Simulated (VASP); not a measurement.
# Si6O11 (a cell with a defect) in VASP: notebook

The runs below take Si6O11 (a cell with a defect) through single point, with PBE, LDA.

Everything below comes from runs of VASP 6.6.1. Logs are shortened: lines on timing, memory, paths and dates and some standing lists are left out, and cuts for length are marked.

### 1 The cell of the first run

The cell holds a defect, 34 atoms: a = 7.454 Å, b = 7.454 Å, c = 10.042 Å, α = 70.32°, β = 70.32°, γ = 71.37°.

### 2 Single point, PBE

INCAR reads:

```
  PREC = Accurate
  ENCUT = 520
  EDIFF = 1E-6
  ISMEAR = 0
  SIGMA = 0.01
  LREAL = Auto
  LASPH = T
  NELM = 120
  ALGO = Normal
  ISIF = 2
  LWAVE = F
  LCHARG = F
  GGA = PE
  NBANDS = 113
  NELECT = 176.0
  GGA_COMPAT = F
```

KPOINTS reads:

```
Automatic mesh
0
Gamma
  1 1 1
  0.25 0.25 0.25
```

POSCAR reads:

```
Si6O11
1.0
   -2.5104095144      4.3481568267      5.5092742089
    5.0208190287      0.0000000000      5.5092742089
    5.0208190287      8.6963136534      0.0000000000
Si O
12 22
Direct
    0.5546468924      0.8596367867      0.0084231533
    1.1324777955      0.3412653719      0.2134895592
   -0.0698040006      0.0098422439      0.2929166246
    0.4950428913      0.5133280184      0.0013666706
    0.0407159268      0.5578683083      0.4573453469
    0.5499927536      0.0914754218      0.2163024852
    0.4243192894      0.9032483382      0.5438796964
    0.9131967033      0.4158981345      0.7821778583
    0.0052039783      0.0162179979      0.7443619489
    0.3424876433      0.4921797901      0.6173234780
    0.1212540063      0.5959404622      0.9113031626
    0.6240771466      0.0684193627      0.6738715485
    0.0580260333      0.4215724392      0.3546314977
    0.6021909196      0.9769288763      0.0909636745
   -0.0313128161      0.7844786256      0.3613868509
    0.4016123564      0.3167555100      0.1441910535
    0.0986252786      0.1193889823      0.2560956415
    0.2540185227      0.5200410152      0.4841208761
    0.7521266127      1.1300382942      0.2206441566
    0.4703153330      0.6683389566      0.0956958454
    0.4254010494     -0.0088033024      0.3697073496
    1.0400890463      0.4703510345      0.0769099530
    0.1226204831      0.4909664602      0.7799943725
    0.6094343167      0.9625926162      0.5604911213
   -0.0213915274      0.8111437639      0.8762001554
    0.4848970054      0.2856217500      0.6650240416
    0.2232997126      0.0089327137      0.6401852511
    0.7233761721      0.4804513976      0.9127086335
    0.3485425325      0.5863327662      0.8969889863
    0.8526550367      1.0630303148      0.6458782342
    0.4369476538      0.6691172815      0.5936607310
    0.9618146645      0.1815549244      0.8306714126
    0.5460826720     -0.0594600082      0.8451458808
    0.8854362790      0.5178656214      0.6180204537
```

Potentials or basis: VASP PAW PBE potentials, release 64 (Si, O).

Started as:

```console
cat potpaw_PBE.64/Si/POTCAR potpaw_PBE.64/O/POTCAR > POTCAR
mpirun -np 1 vasp_std > vasp.out
```

OUTCAR:

```text
PREC = Accurate
   ENCUT = 520
   EDIFF = 1E-6
   ISMEAR = 0
   LREAL = Auto
   LASPH = T
   NELM = 120
   ISIF = 2
   GGA = PE
   NELECT = 176.0

 ion  position               nearest neighbor table
   1  0.555  0.860  0.008-  33 1.56  14 1.57  20 1.60   4 2.78   6 3.11  12 3.13
   2  0.132  0.341  0.213-  13 1.58  22 1.61  17 1.64  16 1.86  11 3.00   3 3.04   6 3.08   5 3.15

   3  0.930  0.010  0.293-  15 1.56  17 1.59  19 1.59   6 3.01   2 3.04
   4  0.495  0.513  0.001-  29 1.61  28 1.62  20 1.66  16 1.80   1 2.78  11 3.03   6 3.15
   5  0.041  0.558  0.457-  18 1.62  13 1.63  34 1.63  15 1.66   8 2.98  10 3.01   2 3.15
   6  0.550  0.091  0.216-  21 1.58  14 1.63  19 1.64  16 1.76   3 3.01   7 3.05   2 3.08   1 3.11
                             4 3.15
   7  0.424  0.903  0.544-  27 1.61  31 1.63  21 1.65  24 1.65  12 3.00   6 3.05  10 3.11   9 3.12

   8  0.913  0.416  0.782-  32 1.60  34 1.62  28 1.64  23 1.81   9 2.96   5 2.98  11 3.12
   9  0.005  0.016  0.744-  27 1.61  32 1.63  30 1.63  25 1.67   8 2.96  11 3.01  12 3.03   7 3.12

  10  0.342  0.492  0.617-  26 1.59  31 1.60  18 1.61  23 1.88   5 3.01  11 3.08   7 3.11
  11  0.121  0.596  0.911-  25 1.62  22 1.63  29 1.63  23 1.74   2 3.00   9 3.01   4 3.03  10 3.08
                             8 3.12
  12  0.624  0.068  0.674-  26 1.61  30 1.62  24 1.64  33 1.67   7 3.00   9 3.03   1 3.13
  13  0.058  0.422  0.355-   2 1.58   5 1.63
  14  0.602  0.977  0.091-   1 1.57   6 1.63
  15  0.969  0.784  0.361-   3 1.56   5 1.66
  16  0.402  0.317  0.144-   6 1.76   4 1.80   2 1.86
  17  0.099  0.119  0.256-   3 1.59   2 1.64
  18  0.254  0.520  0.484-  10 1.61   5 1.62
  19  0.752  0.130  0.221-   3 1.59   6 1.64
  20  0.470  0.668  0.096-   1 1.60   4 1.66
  21  0.425  0.991  0.370-   6 1.58   7 1.65
  22  0.040  0.470  0.077-   2 1.61  11 1.63
  23  0.123  0.491  0.780-  11 1.74   8 1.81  10 1.88
  24  0.609  0.963  0.560-  12 1.64   7 1.65
  25  0.979  0.811  0.876-  11 1.62   9 1.67
  26  0.485  0.286  0.665-  10 1.59  12 1.61
  27  0.223  0.009  0.640-   9 1.61   7 1.61
  28  0.723  0.480  0.913-   4 1.62   8 1.64
  29  0.349  0.586  0.897-   4 1.61  11 1.63
  30  0.853  0.063  0.646-  12 1.62   9 1.63
  31  0.437  0.669  0.594-  10 1.60   7 1.63
  32  0.962  0.182  0.831-   8 1.60   9 1.63
  33  0.546  0.941  0.845-   1 1.56  12 1.67
  34  0.885  0.518  0.618-   8 1.62   5 1.63

  LATTYP: Found a base centered monoclinic cell.
 ALAT       =    12.1085520585
 B/A-ratio  =     0.7181959999
 C/A-ratio  =     0.8293013078
 COS(beta)  =    -0.4146506539

  Lattice vectors:

 A1 = (   2.5104095144,  -4.3481568267,  -5.5092742089)
 A2 = (  -5.0208190287,   0.0000000000,  -5.5092742089)
 A3 = (   5.0208190287,   8.6963136534,   0.0000000000)

Analysis of symmetry for initial positions (statically):
=====================================================================
 Subroutine PRICEL returns:
 Original cell was already a primitive cell.

 Routine SETGRP: Setting up the symmetry group for a
 base centered monoclinic supercell.

 Subroutine GETGRP returns: Found  1 space group operations
 (whereof  1 operations were pure point group operations)
 out of a pool of  4 trial point group operations.

The static configuration has the point symmetry C_1 .

Analysis of symmetry for dynamics (positions and initial velocities):
=====================================================================
 Subroutine PRICEL returns:
 Original cell was already a primitive cell.

 Routine SETGRP: Setting up the symmetry group for a
 base centered monoclinic supercell.

 Subroutine GETGRP returns: Found  1 space group operations
 (whereof  1 operations were pure point group operations)
 out of a pool of  4 trial point group operations.

The dynamic configuration has the point symmetry C_1 .

 Subroutine INISYM returns: Found  1 space group operations
 (whereof  1 operations are pure point group operations),
 and found     1 'primitive' translations

----------------------------------------------------------------------------------------

                                     Primitive cell

  volume of cell :     481.0987

  direct lattice vectors                    reciprocal lattice vectors
    -2.510409514  4.348156827  5.509274209    -0.099585346  0.057495626  0.090756056
     5.020819029  0.000000000  5.509274209     0.099585346 -0.057495626  0.090756056
     5.020819029  8.696313653  0.000000000     0.049792673  0.086243439 -0.045378028

  length of vectors
     7.453906763  7.453906763 10.041638057     0.146491126  0.146491126  0.109436770

  position of ions in fractional coordinates (direct lattice)
     0.554646892  0.859636787  0.008423153
     0.132477796  0.341265372  0.213489559
     0.930195999  0.009842244  0.292916625
     0.495042891  0.513328018  0.001366671
     0.040715927  0.557868308  0.457345347
     0.549992754  0.091475422  0.216302485
[... 26 lines left out ...]
     0.546082672  0.940539992  0.845145881
     0.885436279  0.517865621  0.618020454

  ion indices of the primitive-cell ions
   primitive index   ion index
                 1           1
                 2           2
                 3           3
                 4           4
                 5           5
                 6           6
[... 26 lines left out ...]
                33          33
                34          34

----------------------------------------------------------------------------------------

 KPOINTS: Automatic mesh

Automatic generation of k-mesh.
 Grid dimensions read from file:
 generate k-points for:    1    1    1

 Generating k-lattice:

  Cartesian coordinates                     Fractional coordinates (reciprocal lattice)
    -0.099585346  0.057495626  0.090756056     1.000000000  0.000000000  0.000000000
     0.099585346 -0.057495626  0.090756056     0.000000000  1.000000000 -0.000000000
     0.049792673  0.086243439 -0.045378028     0.000000000  0.000000000  1.000000000

  Length of vectors
     0.146491126  0.146491126  0.109436770

  Shift w.r.t. Gamma in fractional coordinates (k-lattice)
     0.250000000  0.250000000  0.250000000

 Subroutine IBZKPT returns following result:
 ===========================================

 Found      1 irreducible k-points:

 Following reciprocal coordinates:
            Coordinates               Weight
  0.250000  0.250000  0.250000      2.000000
   k-points           NKPTS =      1   k-points in BZ     NKDIM =      1   number of bands    NBANDS=    113
   number of dos      NEDOS =    301   number of ions     NIONS =     34
   total plane-waves  NPLWV = 250880
   dimension x,y,z NGX =    56 NGY =   56 NGZ =   80
   dimension x,y,z NGXF=   112 NGYF=  112 NGZF=  160
   ions per type =              12  22
   NGX,Y,Z   is equivalent  to a cutoff of  12.49, 12.49, 13.24 a.u.
   NGXF,Y,Z  is equivalent  to a cutoff of  24.98, 24.98, 26.49 a.u.
 SYSTEM =  unknown system
   PREC   = accura    normal or accurate (medium, high low for compatibility)
   ISTART =      0    job   : 0-new  1-cont  2-samecut
   ICHARG =      2    charge: 1-file 2-atom 10-const
   ISPIN  =      1    spin polarized calculation?
   LNONCOLLINEAR =      F non collinear calculations
   LSORBIT =      F    spin-orbit coupling
   LASPH  =      T    aspherical Exc in radial PAW
   ENCUT  =  520.0 eV  38.22 Ry    6.18 a.u.  13.86 13.86 18.67*2*pi/ulx,y,z
   NELM   =    120;   NELMIN=  2; NELMDL= -5     # of ELM steps
   EDIFF  = 0.1E-05   stopping-criterion for ELM
   LREAL  =      T    real-space projection
   EDIFFG = 0.1E-04   stopping-criterion for IOM
   NSW    =      0    number of steps for IOM
   IBRION =     -1    ionic relax: 0-MD 1-quasi-New 2-CG
   NFREE  =      0    steps in history (QN), initial steepest desc. (CG)
   ISIF   =      2    stress and relaxation
   ISYM   =      2    0-nonsym 1-usesym 2-fastsym
   POTIM  = 0.5000    time-step for ionic-motion
   TEBEG  =    0.0;   TEEND  =   0.0 temperature during run
   PSTRESS=    0.0 pullay stress
   NELECT =     176.0000    total number of electrons
   NUPDOWN=      -1.0000    fix difference up-down
   EMIN   =  10.00;   EMAX   =-10.00  energy-range for DOS
   EFERMI =   0.00;   METHOD = LEGACY
   ISMEAR =     0;   SIGMA  =   0.01  broadening in eV -4-tet -1-fermi 0-gaus
   EFERMI_NEDOS =   21; number of points for ismear=-14 and -15
   IALGO  =     38    algorithm
   IMIX   =      4    mixing-type and parameters
     AMIX     =   0.40;   BMIX     =  1.00
     AMIX_MAG =   1.60;   BMIX_MAG =  1.00
  volume/ion in A,a.u.               =      14.15        95.49
  Fermi-wavevector in a.u.,A,eV,Ry     =   1.170849  2.212584 18.652065  1.370888
  Thomas-Fermi vector in A             =   2.307302
   LORBIT       =      0    0 simple, 1 ext, 2 COOP (PROOUT), +10 PAW based schemes
   GGA     = PE    functional components
   LHFCALC =     F    Hartree Fock is set to
   AEXX    =    0.0000 exact exchange contribution
   IVDW    =     0    specifies the selected vdW correction
   LEPSILON=     F    determine dielectric tensor
   LRPA    =     F    only Hartree local field effects (RPA)
 non-spin polarized calculation
 Gauss-broadening in eV      SIGMA  =   0.01
  energy-cutoff  :      520.00
  volume of cell :      481.10
 maximum number of plane-waves:     12934
 NGX is ok and might be reduce to    56

 number of electron     175.9999997 magnetization

 Free energy of the ion-electron system (eV)
  ---------------------------------------------------
  ext. energy  EPLUGINS =         0.00000000
  ---------------------------------------------------
  free energy    TOTEN  =      -274.31217682 eV

  energy without entropy =     -274.31217682  energy(sigma->0) =     -274.31217682

 E-fermi :   0.6025     XC(G=0):  -8.4330

 val. band max:        0.5511183028   @ k =   0.2500   0.2500   0.2500
 cond. band min:       4.7803192235   @ k =   0.2500   0.2500   0.2500
 fundamental gap:      4.2292009206
 Fermi energy:         0.6024657908

 k-point     1 :       0.2500    0.2500    0.2500
  band No.  band energies     occupation
      1     -19.5816      2.00000
      2     -19.0240      2.00000
      3     -18.8767      2.00000
      4     -18.7153      2.00000
      5     -18.5031      2.00000
      6     -18.2796      2.00000
[... 92 lines left out ...]
     99       8.9769      0.00000
    100       9.0265      0.00000
 [bands above 100 left out]

------------------------ aborting loop because EDIFF is reached ----------------------------------------

  FORCE on cell =-STRESS in cart. coord.  units (eV):
  Direction    XX          YY          ZZ          XY          YZ          ZX
  --------------------------------------------------------------------------------------
  -------------------------------------------------------------------------------------
  Total      -28.2216285    -34.5547348    -38.0744885     -0.2681511     -0.6226293      5.3656164
  in kB      -93.9849913   -115.0757992   -126.7974480     -0.8930093     -2.0735094     17.8688276
  external PRESSURE =    -111.9527461 kB  Pullay stress =       0.0000000 kB

 VOLUME and BASIS-vectors are now :
 -----------------------------------------------------------------------------
  energy-cutoff  :      520.00
  volume of cell :      481.10
      direct lattice vectors                 reciprocal lattice vectors
    -2.510409514  4.348156827  5.509274209    -0.099585346  0.057495626  0.090756056
     5.020819029  0.000000000  5.509274209     0.099585346 -0.057495626  0.090756056
     5.020819029  8.696313653  0.000000000     0.049792673  0.086243439 -0.045378028

 POSITION                                       TOTAL-FORCE (eV/Angst)
 -----------------------------------------------------------------------------------
      2.96598      2.48494      7.79168         0.009613      0.034102      0.034642
      2.45275      2.43261      2.60998        -0.015433      0.037495     -0.034303
     -0.81508      6.59193      5.17893        -0.006031      0.016705      0.014051
      1.34143      2.16441      5.55539        -0.017174      0.029592     -0.006874
      4.99499      4.15426      3.29776        -0.010679     -0.094861     -0.007068
      0.16459      4.27249      3.53402        -0.015844     -0.036461      0.032492
[... 26 lines left out ...]
      7.59471      9.72411      8.19021        -0.021255     -0.052864      0.040531
      3.48027      9.22452      7.73117         0.001389      0.002669      0.008116
 -----------------------------------------------------------------------------------
    total drift:                               -0.011158     -0.002151     -0.006769

  FREE ENERGIE OF THE ION-ELECTRON SYSTEM (eV)
  ---------------------------------------------------
  free  energy   TOTEN  =      -274.3121768175 eV

  energy  without entropy=     -274.3121768175  energy(sigma->0) =     -274.31217682
```

Wall time 2.3 min (1 thread of Intel Xeon (Emerald Rapids), shared host); peak memory 0.51 GiB.

Results:

```yaml
Free_energy: -274.3122 eV
Largest_force: 0.096 eV/Å
```

Forces on the atoms (eV/Å):
```
Si   0.010  0.034  0.035
Si  -0.015  0.037 -0.034
Si  -0.006  0.017  0.014
Si  -0.017  0.030 -0.007
Si  -0.011 -0.095 -0.007
Si  -0.016 -0.036  0.032
Si  -0.026 -0.015  0.002
Si   0.055  0.027  0.000
Si   0.007  0.012  0.015
Si  -0.022  0.035  0.010
Si   0.000 -0.012 -0.013
Si   0.025  0.003 -0.013
O    0.021  0.016  0.024
O    0.026  0.003 -0.007
O   -0.024  0.045 -0.027
O   -0.008 -0.005  0.002
O    0.010 -0.005  0.027
O    0.010  0.006 -0.005
O    0.011 -0.019 -0.019
O    0.009  0.017 -0.033
O    0.015  0.035 -0.016
O   -0.014 -0.019  0.013
O    0.003 -0.015 -0.004
O   -0.007 -0.011  0.003
O    0.014 -0.027  0.004
O   -0.019 -0.005 -0.013
O   -0.001  0.006 -0.011
O   -0.016  0.000  0.011
O    0.004 -0.013 -0.018
O   -0.001  0.014 -0.003
O    0.020 -0.014  0.007
O   -0.018  0.004 -0.016
O   -0.021 -0.053  0.041
O    0.001  0.003  0.008
```

Levels at points of the mesh, in eV from the Fermi level:
| k point | band 85 | band 86 | band 87 | band 88 | band 89 | band 90 | band 91 | band 92 |
| --- | --- | --- | --- | --- | --- | --- | --- | --- |
| (0.25, 0.25, 0.25) | -0.53 | -0.42 | -0.30 | -0.05 | 4.18 | 4.96 | 5.62 | 6.09 |

Caveat: the k points lie up to 0.92 Å⁻¹ apart, too coarse for converged energies, forces and pressures; the cell carries a net charge on a neutralising background, which shifts energy and pressure; the cell is charged against a uniform background, so pressure and absolute levels hang on convention.

### 3 Single point, LDA

INCAR reads:

```
ALGO = Normal
EDIFF = 1E-6
ENCUT = 520
GGA = CA
GGA_COMPAT = F
ISIF = 2
ISMEAR = -1
LASPH = T
LCHARG = F
LREAL = Auto
LWAVE = F
NBANDS = 113
NELM = 120
PREC = Accurate
SIGMA = 0.01
```

KPOINTS is that of step 2.

POSCAR reads:

```
Si6O11
1.0
   -2.5104095144      4.3481568267      5.5092742089
    5.0208190287      0.0000000000      5.5092742089
    5.0208190287      8.6963136534      0.0000000000
Si O
12 22
Direct
    0.4069274150      0.9504190004      0.0375555008
    0.8878158621      0.3866940415      0.3091703858
   -0.0031505840      0.0352472678      0.2691532364
    0.4970884711      0.5159959216      0.0051586764
    0.0992543477      0.5794255548      0.4472066463
    0.5866668467      0.0980925475      0.2088502700
    0.4200490806      0.9028433732      0.5319535747
    0.9150747097      0.4198602847      0.7874255032
   -0.0000878823     -0.0193400471      0.7606112364
    0.5424568625      0.4804305732      0.4648129676
    0.0732262629      0.5676559017      0.9735810045
    0.5882113038      0.0720853118      0.7015183930
    0.0257776694      0.4581941796      0.3730399115
    0.5611311556      0.9886966129      0.1026944283
    0.0536998081      0.8182346963      0.3819664927
    0.5453726174      0.3339852303      0.1425207157
    0.1846528792      0.0418985098      0.1229281516
    0.3374836302      0.4963590740      0.4264306232
    0.8106332353      1.0220088145      0.2228726877
    0.4518443239      0.7156135646      0.0555086288
    0.4318703878      0.0533687551      0.3692307460
    0.9241962628      0.5113848088      0.1352244175
    0.0477769433      0.4531950261      0.8720467256
    0.5493851538      0.9446510893      0.6152297752
    0.0186143566      0.8048907447      0.9082960684
    0.5571838223      0.3013737320      0.6131091046
    0.1925465309     -0.0598009008      0.6265639396
    0.6821210319      0.5018472835      0.8606452556
    0.3033814831      0.5004839313      0.9735187014
    0.8139283742      0.9824338506      0.7103860689
    0.5126079793      0.6810791431      0.5120721947
    0.9660846185      0.1866619553      0.7980837239
    0.4388564837      0.0589671032      0.8638289194
    0.9753117971      0.5405065612      0.6179479503
```

Potentials or basis: VASP PAW LDA potentials, release 64 (Si, O).

Started as:

```console
cat potpaw_LDA.64/Si/POTCAR potpaw_LDA.64/O/POTCAR > POTCAR
mpirun -np 1 vasp_std > vasp.out
```

Run time: 2.1 min. Hardware: 1 thread of Intel Xeon 8481C, shared host; peak memory 0.4 GiB.

Results (log left out):

- Free energy: -288.6757 eV
- Pressure: -8.0 GPa
- Largest force: 0.350 eV/Å
- Band gap on the k mesh: 4.01 eV

Forces in eV/Å, atoms in the order of the input:
```
Si   0.007 -0.016  0.017
Si   0.004 -0.053  0.346
Si  -0.297 -0.097 -0.151
Si   0.015  0.023 -0.019
Si   0.013  0.003 -0.007
Si  -0.007  0.014  0.031
Si  -0.010  0.001 -0.007
Si  -0.009  0.002  0.036
Si  -0.003  0.001 -0.024
Si   0.269  0.096 -0.173
Si  -0.023  0.000 -0.025
Si  -0.017 -0.001  0.003
O    0.172 -0.036  0.023
O    0.296 -0.077 -0.095
O   -0.140 -0.131 -0.075
O   -0.185 -0.183 -0.093
O   -0.117  0.217 -0.076
O    0.231  0.109  0.039
O    0.246  0.026  0.055
O   -0.061 -0.204  0.065
O   -0.277  0.195  0.069
O   -0.217  0.151  0.115
O    0.259 -0.099 -0.057
O    0.224 -0.128  0.000
O   -0.274 -0.193 -0.047
O   -0.212 -0.128 -0.083
O    0.042  0.166  0.070
O   -0.022  0.293 -0.030
O    0.222  0.056  0.072
O    0.242  0.063  0.075
O    0.078 -0.186 -0.060
O   -0.020 -0.181  0.011
O   -0.244  0.203  0.035
O   -0.189  0.092 -0.037
```

Stress tensor (GPa, compression positive):
```
-10.32   0.08   0.05
  0.08  -5.51  -0.61
  0.05  -0.61  -8.18
```

Levels at points of the mesh, in eV from the valence-band top:
```
           k point  band 87  band 88  band 89  band 90  band 91  band 92  band 93  band 94
(0.25, 0.25, 0.25)    -1.38    -1.29    -1.26     0.00     4.01     4.68     4.96     5.33
```

Caveat: the k points lie up to 0.92 Å⁻¹ apart.

[end of part 1 of 2]
